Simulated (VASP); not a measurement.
# BeTeS4 (F-43m) in VASP: further runs

The runs below take BeTeS4 through single point, with PBE.

Everything below comes from runs of VASP 6.6.1. Logs are shortened: lines on timing, memory, paths and dates and some standing lists are left out, and cuts for length are marked.

**1. The cell of the first run**

The structure is cubic, space group F-43m (No. 216). The conventional cell has a = 7.603 Å, b = 7.603 Å, c = 7.603 Å, α = 90.00°, β = 90.00°, γ = 90.00°. Within 4.2 Å of Be (site symmetry -43m) lie 12 S at 3.17 Å and 4 Te at 3.29 Å. Within 4.1 Å of Te (site symmetry -43m) lie 12 S at 3.14 Å and 4 Be at 3.29 Å. Within 3.4 Å of S (site symmetry 3m) lie 6 S at 2.56 to 2.82 Å and 3 Te at 3.14 Å and 3 Be at 3.17 Å.

The cell was generated, and may not be a known phase.

**2. Single point, PBE**

The input, INCAR:

```
ALGO = Normal
EDIFF = 1E-6
ENCUT = 600
GGA = PE
GGA_COMPAT = False
ISIF = 2
ISMEAR = 0
LASPH = True
LCHARG = False
LREAL = False
LWAVE = False
NBANDS = 25
NELM = 120
PREC = Accurate
SIGMA = 0.15
```

The input, KPOINTS:

```
k-points
0
Gamma
  3 3 3
```

The input, POSCAR:

```
BeTeS4
1.0
    0.0000000000      3.8012887076      3.8012887076
    3.8012887076      0.0000000000      3.8012887076
    3.8012887076      3.8012887076      0.0000000000
Be Te S
1 1 4
Direct
    0.0000000000      0.0000000000      0.0000000000
    0.2500000000      0.2500000000      0.2500000000
    0.1432184514      0.6189271829      0.6189271829
    0.6189271829      0.6189271829      0.6189271829
    0.6189271829      0.6189271829      0.1432184514
    0.6189271829      0.1432184514      0.6189271829
```

Potentials or basis: VASP PAW PBE potentials, release 64 (Be, Te, S).

Launch:

```
$ cat potpaw_PBE.64/Be/POTCAR potpaw_PBE.64/Te/POTCAR potpaw_PBE.64/S/POTCAR > POTCAR
$ mpirun -np 1 vasp_std > vasp.out
```

OUTCAR:

```text
EDIFF = 1E-6
   ENCUT = 600
   GGA = PE
   ISIF = 2
   ISMEAR = 0
   LASPH = True
   LREAL = False
   NELM = 120
   PREC = Accurate

 ion  position               nearest neighbor table
   1  0.000  0.000  0.000-
   2  0.250  0.250  0.250-   3 3.14   6 3.14   3 3.14   5 3.14   5 3.14   6 3.14   4 3.14   4 3.14
                             4 3.14   6 3.14   3 3.14   5 3.14
   3  0.143  0.619  0.619-   4 2.56   5 2.56   6 2.56   2 3.14   2 3.14   2 3.14
   4  0.619  0.619  0.619-   3 2.56   5 2.56   6 2.56   2 3.14   2 3.14   2 3.14
   5  0.619  0.619  0.143-   3 2.56   4 2.56   6 2.56   2 3.14   2 3.14   2 3.14
   6  0.619  0.143  0.619-   3 2.56   4 2.56   5 2.56   2 3.14   2 3.14   2 3.14

  LATTYP: Found a face centered cubic cell.
 ALAT       =     7.6025774152

  Lattice vectors:

 A1 = (   0.0000000000,   3.8012887076,   3.8012887076)
 A2 = (   3.8012887076,   0.0000000000,   3.8012887076)
 A3 = (   3.8012887076,   3.8012887076,   0.0000000000)

Analysis of symmetry for initial positions (statically):
=====================================================================
 Subroutine PRICEL returns:
 Original cell was already a primitive cell.

 Routine SETGRP: Setting up the symmetry group for a
 face centered cubic supercell.

 Subroutine GETGRP returns: Found 24 space group operations
 (whereof 24 operations were pure point group operations)
 out of a pool of 48 trial point group operations.

The static configuration has the point symmetry T_d .

Analysis of symmetry for dynamics (positions and initial velocities):
=====================================================================
 Subroutine PRICEL returns:
 Original cell was already a primitive cell.

 Routine SETGRP: Setting up the symmetry group for a
 face centered cubic supercell.

 Subroutine GETGRP returns: Found 24 space group operations
 (whereof 24 operations were pure point group operations)
 out of a pool of 48 trial point group operations.

The dynamic configuration has the point symmetry T_d .

 Subroutine INISYM returns: Found 24 space group operations
 (whereof 24 operations are pure point group operations),
 and found     1 'primitive' translations

----------------------------------------------------------------------------------------

                                     Primitive cell

  volume of cell :     109.8557

  direct lattice vectors                    reciprocal lattice vectors
     0.000000000  3.801288708  3.801288708    -0.131534340  0.131534340  0.131534340
     3.801288708  0.000000000  3.801288708     0.131534340 -0.131534340  0.131534340
     3.801288708  3.801288708  0.000000000     0.131534340  0.131534340 -0.131534340

  length of vectors
     5.375834045  5.375834045  5.375834045     0.227824159  0.227824159  0.227824159

  position of ions in fractional coordinates (direct lattice)
     0.000000000  0.000000000  0.000000000
     0.250000000  0.250000000  0.250000000
     0.143218451  0.618927183  0.618927183
     0.618927183  0.618927183  0.618927183
     0.618927183  0.618927183  0.143218451
     0.618927183  0.143218451  0.618927183

  ion indices of the primitive-cell ions
   primitive index   ion index
                 1           1
                 2           2
                 3           3
                 4           4
                 5           5
                 6           6

----------------------------------------------------------------------------------------

 KPOINTS: k-points

Automatic generation of k-mesh.
 Grid dimensions read from file:
 generate k-points for:    3    3    3

 Generating k-lattice:

  Cartesian coordinates                     Fractional coordinates (reciprocal lattice)
    -0.043844780  0.043844780  0.043844780     0.333333333  0.000000000  0.000000000
     0.043844780 -0.043844780  0.043844780     0.000000000  0.333333333  0.000000000
     0.043844780  0.043844780 -0.043844780     0.000000000  0.000000000  0.333333333

  Length of vectors
     0.075941386  0.075941386  0.075941386

  Shift w.r.t. Gamma in fractional coordinates (k-lattice)
     0.000000000  0.000000000  0.000000000

 Subroutine IBZKPT returns following result:
 ===========================================

 Found      4 irreducible k-points:

 Following reciprocal coordinates:
            Coordinates               Weight
  0.000000  0.000000  0.000000      1.000000
  0.333333  0.000000  0.000000      8.000000
  0.333333  0.333333  0.000000      6.000000
 -0.333333  0.333333  0.000000     12.000000
   k-points           NKPTS =      4   k-points in BZ     NKDIM =      4   number of bands    NBANDS=     25
   number of dos      NEDOS =    301   number of ions     NIONS =      6
   total plane-waves  NPLWV = 110592
   dimension x,y,z NGX =    48 NGY =   48 NGZ =   48
   dimension x,y,z NGXF=    96 NGYF=   96 NGZF=   96
   ions per type =               1   1   4
   NGX,Y,Z   is equivalent  to a cutoff of  14.84, 14.84, 14.84 a.u.
   NGXF,Y,Z  is equivalent  to a cutoff of  29.69, 29.69, 29.69 a.u.
 SYSTEM =  unknown system
   PREC   = accura    normal or accurate (medium, high low for compatibility)
   ISTART =      0    job   : 0-new  1-cont  2-samecut
   ICHARG =      2    charge: 1-file 2-atom 10-const
   ISPIN  =      1    spin polarized calculation?
   LNONCOLLINEAR =      F non collinear calculations
   LSORBIT =      F    spin-orbit coupling
   LASPH  =      T    aspherical Exc in radial PAW
   ENCUT  =  600.0 eV  44.10 Ry    6.64 a.u.  10.74 10.74 10.74*2*pi/ulx,y,z
   NELM   =    120;   NELMIN=  2; NELMDL= -5     # of ELM steps
   EDIFF  = 0.1E-05   stopping-criterion for ELM
   LREAL  =      F    real-space projection
   EDIFFG = 0.1E-04   stopping-criterion for IOM
   NSW    =      0    number of steps for IOM
   IBRION =     -1    ionic relax: 0-MD 1-quasi-New 2-CG
   NFREE  =      0    steps in history (QN), initial steepest desc. (CG)
   ISIF   =      2    stress and relaxation
   ISYM   =      2    0-nonsym 1-usesym 2-fastsym
   POTIM  = 0.5000    time-step for ionic-motion
   TEBEG  =    0.0;   TEEND  =   0.0 temperature during run
   PSTRESS=    0.0 pullay stress
   NELECT =      32.0000    total number of electrons
   NUPDOWN=      -1.0000    fix difference up-down
   EMIN   =  10.00;   EMAX   =-10.00  energy-range for DOS
   EFERMI =   0.00;   METHOD = LEGACY
   ISMEAR =     0;   SIGMA  =   0.15  broadening in eV -4-tet -1-fermi 0-gaus
   EFERMI_NEDOS =   21; number of points for ismear=-14 and -15
   IALGO  =     38    algorithm
   IMIX   =      4    mixing-type and parameters
     AMIX     =   0.40;   BMIX     =  1.00
     AMIX_MAG =   1.60;   BMIX_MAG =  1.00
  volume/ion in A,a.u.               =      18.31       123.56
  Fermi-wavevector in a.u.,A,eV,Ry     =   1.085219  2.050766 16.023579  1.177700
  Thomas-Fermi vector in A             =   2.221327
   LORBIT       =      0    0 simple, 1 ext, 2 COOP (PROOUT), +10 PAW based schemes
   GGA     = PE    functional components
   LHFCALC =     F    Hartree Fock is set to
   AEXX    =    0.0000 exact exchange contribution
   IVDW    =     0    specifies the selected vdW correction
   LEPSILON=     F    determine dielectric tensor
   LRPA    =     F    only Hartree local field effects (RPA)
 non-spin polarized calculation
 Gauss-broadening in eV      SIGMA  =   0.15
  energy-cutoff  :      600.00
  volume of cell :      109.86
 maximum number of plane-waves:      3695
 NGX is ok and might be reduce to    48
   NGX = 21   NGY = 21   NGZ = 21

 number of electron      32.0000001 magnetization

 Free energy of the ion-electron system (eV)
  ---------------------------------------------------
  ext. energy  EPLUGINS =         0.00000000
  ---------------------------------------------------
  free energy    TOTEN  =       -16.30947795 eV

  energy without entropy =      -16.24142990  energy(sigma->0) =      -16.27545393

 E-fermi :   6.7972     XC(G=0): -10.3578

 val. band max:        6.7789101274   @ k =   0.3333   0.3333   0.0000
 cond. band min:       6.9208696349   @ k =  -0.3333   0.3333   0.0000
 fundamental gap:      0.1419595075
 Fermi energy:         6.7971684793

 k-point     1 :       0.0000    0.0000    0.0000
  band No.  band energies     occupation
      1      -9.4994      2.00000
      2      -4.8481      2.00000
      3      -4.8481      2.00000
      4      -4.8481      2.00000
      5      -3.7000      2.00000
      6      -1.1687      2.00000
[... 17 lines left out ...]
     24      11.8648      0.00000
     25      14.0190      0.00000

 k-point     2 :       0.3333    0.0000    0.0000
  band No.  band energies     occupation
      1      -8.9979      2.00000
      2      -6.3078      2.00000
      3      -4.9485      2.00000
      4      -4.9485      2.00000
      5      -4.0550      2.00000
      6       0.0878      2.00000
[... 17 lines left out ...]
     24      11.1054      0.00000
     25      14.7724      0.00000

 k-point     3 :       0.3333    0.3333    0.0000
  band No.  band energies     occupation
      1      -8.7955      2.00000
      2      -6.4461      2.00000
      3      -5.1199      2.00000
      4      -5.1199      2.00000
      5      -4.3615      2.00000
      6       0.4127      2.00000
[... 17 lines left out ...]
     24      10.5156      0.00000
     25      14.2010      0.00000

 k-point     4 :      -0.3333    0.3333    0.0000
  band No.  band energies     occupation
      1      -8.4514      2.00000
      2      -6.8674      2.00000
      3      -5.7886      2.00000
      4      -5.0840      2.00000
      5      -3.8678      2.00000
      6       0.4492      2.00000
[... 17 lines left out ...]
     24      10.7065      0.00000
     25      14.5175      0.00000

------------------------ aborting loop because EDIFF is reached ----------------------------------------

  FORCE on cell =-STRESS in cart. coord.  units (eV):
  Direction    XX          YY          ZZ          XY          YZ          ZX
  --------------------------------------------------------------------------------------
  -------------------------------------------------------------------------------------
  Total       -0.1979382     -0.1979382     -0.1979382     -0.0000000      0.0000000     -0.0000000
  in kB       -2.8868062     -2.8868062     -2.8868062     -0.0000000      0.0000000     -0.0000000
  external PRESSURE =      -2.8868062 kB  Pullay stress =       0.0000000 kB

 VOLUME and BASIS-vectors are now :
 -----------------------------------------------------------------------------
  energy-cutoff  :      600.00
  volume of cell :      109.86
      direct lattice vectors                 reciprocal lattice vectors
     0.000000000  3.801288708  3.801288708    -0.131534340  0.131534340  0.131534340
     3.801288708  0.000000000  3.801288708     0.131534340 -0.131534340  0.131534340
     3.801288708  3.801288708  0.000000000     0.131534340  0.131534340 -0.131534340

 POSITION                                       TOTAL-FORCE (eV/Angst)
 -----------------------------------------------------------------------------------
      0.00000      0.00000      0.00000        -0.000000      0.000000     -0.000000
      1.90064      1.90064      1.90064        -0.000000      0.000000     -0.000000
      4.70544      2.89714      2.89714        -0.045045      0.045045      0.045045
      4.70544      4.70544      4.70544        -0.045045     -0.045045     -0.045045
      2.89714      2.89714      4.70544         0.045045      0.045045     -0.045045
      2.89714      4.70544      2.89714         0.045045     -0.045045      0.045045
 -----------------------------------------------------------------------------------
    total drift:                               -0.000000     -0.000000     -0.000000

  FREE ENERGIE OF THE ION-ELECTRON SYSTEM (eV)
  ---------------------------------------------------
  free  energy   TOTEN  =       -16.3094779517 eV

  energy  without entropy=      -16.2414299026  energy(sigma->0) =      -16.27545393
```

Wall time 29 s (1 thread of Intel Xeon 8259CL, shared host); peak memory 0.28 GiB.

What came out:

| Quantity | Value |
| --- | --- |
| Free energy | -16.3095 eV |
| Pressure | -0.3 GPa |
| Largest force | 0.078 eV/Å |
| Band gap on the k mesh | zero (bands 16 and 17 overlap by 1.24 eV) |

Forces on the atoms (eV/Å):
```
Be   0.000  0.000  0.000
Te   0.000  0.000  0.000
S   -0.045  0.045  0.045
S   -0.045 -0.045 -0.045
S    0.045  0.045 -0.045
S    0.045 -0.045  0.045
```

Caveat: the k points lie up to 0.48 Å⁻¹ apart, too coarse for converged energies and pressures of a metal; spin-orbit coupling is left out, which moves the levels of the heavy elements.

**3. Single point, PBE**

This run uses another cell than the first one, of 23.84 Å³/atom.

The input, INCAR:

```
PREC = Accurate
ENCUT = 600
EDIFF = 1E-6
ISMEAR = 0
SIGMA = 0.15
LREAL = False
LASPH = True
NELM = 120
ALGO = Normal
ISIF = 2
LWAVE = False
LCHARG = False
GGA = PE
NBANDS = 25
GGA_COMPAT = False
```

The input, KPOINTS:

```
regular mesh
0
Gamma
  3 3 3
```

The input, POSCAR:

```
BeTeS4
1.0
    0.0000000000      4.1508939413      4.1508939413
    4.1508939413      0.0000000000      4.1508939413
    4.1508939413      4.1508939413      0.0000000000
Be Te S
1 1 4
Direct
    0.7500000000      0.7500000000      0.7500000000
    0.2500000000      0.2500000000      0.2500000000
    0.8889752861      0.3330741418      0.8889752861
    0.8889752861      0.8889752861      0.3330741418
    0.8889752861      0.8889752861      0.8889752861
    0.3330741418      0.8889752861      0.8889752861
```

Potentials or basis: VASP PAW PBE potentials, release 64 (Be, Te, S).

Launch:

```
$ cat potpaw_PBE.64/Be/POTCAR potpaw_PBE.64/Te/POTCAR potpaw_PBE.64/S/POTCAR > POTCAR
$ mpirun -np 1 vasp_std > vasp.out
```

Run time: 29 s. Hardware: 1 thread of Intel Xeon 8259CL, shared host; peak memory 0.29 GiB.

It converged, with:

```
Free energy            : -19.3214 eV
Pressure               : 0.0 GPa
Largest force          : 0.003 eV/Å
Band gap on the k mesh : zero (bands 16 and 17 overlap by 0.84 eV)
```

Forces on the atoms (eV/Å):
```
Be   0.000  0.000  0.000
Te   0.000  0.000  0.000
S   -0.002  0.002 -0.002
S   -0.002 -0.002  0.002
S    0.002  0.002  0.002
S    0.002 -0.002 -0.002
```

Levels at points of the mesh, in eV from the Fermi level:
```
           k point  band 11  band 12  band 13  band 14  band 15  band 16  band 17  band 18  band 19  band 20
(0.00, 0.00, 0.00)    -3.14    -1.05    -1.05    -1.05     0.72     0.72     0.72     1.24     1.24     1.24
```

Caveat: the k points lie up to 0.44 Å⁻¹ apart, too coarse for converged energies and pressures of a metal; spin-orbit coupling is left out, which moves the levels of the heavy elements.

The gap in the log of VASP goes by the Fermi energy; the results here count the filled bands.